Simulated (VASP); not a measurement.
Set up this calculation in VASP 6.6.1, as the native input.

| Property | Result |
| --- | --- |
| Task | single point |
| Functional | PBE |
| Potentials or basis | VASP PAW PBE potentials, release 64 (Be, Se, S) |
| Cutoff | 600 eV |
| k mesh | 3 × 3 × 3 |
| Occupations | gaussian, width 0.15 eV |
| Spin | no spin polarisation |
| Dipole correction | no |
| Further INCAR settings | ALGO = Normal; EDIFF = 1e-06; NBANDS = 21 |

The structure of Be3Se2S lies in POSCAR:

```
Be3Se2S
1.0
    4.7541991380      0.0000000000      0.0000000000
    0.0000000000      4.7541991380      0.0000000000
    0.0000000000      0.0000000000      4.2563834263
Be Se S
3 2 1
Direct
    0.0000000000      0.0000000000      0.0013530894
    0.5000000000      0.5000000000      0.2302911289
    0.5000000000      0.5000000000      0.7207682619
    0.5000000000      0.0000000000      0.9867989574
    0.0000000000      0.5000000000      0.9867989574
    0.0000000000      0.0000000000      0.4982298351
```

The cell was generated, and may not be a known phase.

These files were run (other wordings do the same):

INCAR

```
ALGO = Normal
EDIFF = 1E-6
ENCUT = 600
GGA = PE
GGA_COMPAT = False
ISIF = 2
ISMEAR = 0
LASPH = True
LCHARG = True
LELF = True
LREAL = False
LVHAR = True
LWAVE = False
NBANDS = 21
NELM = 120
PREC = Accurate
SIGMA = 0.15
```

KPOINTS

```
k-points
0
Gamma
  3 3 3
```

Potentials or basis: VASP PAW PBE potentials, release 64 (Be, Se, S).

The run is started by

```sh
$ cat potpaw_PBE.64/Be/POTCAR potpaw_PBE.64/Se/POTCAR potpaw_PBE.64/S/POTCAR > POTCAR
$ mpirun -np 1 vasp_std > vasp.out
```

It gave:

The pressure is -0.1 GPa. The largest force is 0.030 eV/Å and the band gap on the k mesh is zero (bands 12 and 13 overlap by 1.46 eV).

Caveat: the k points lie up to 0.49 Å⁻¹ apart, too coarse for converged energies and pressures of a metal.

It took 27 s on 1 thread of Intel Xeon 8481C, with other jobs on the host, peak memory 0.24 GiB.
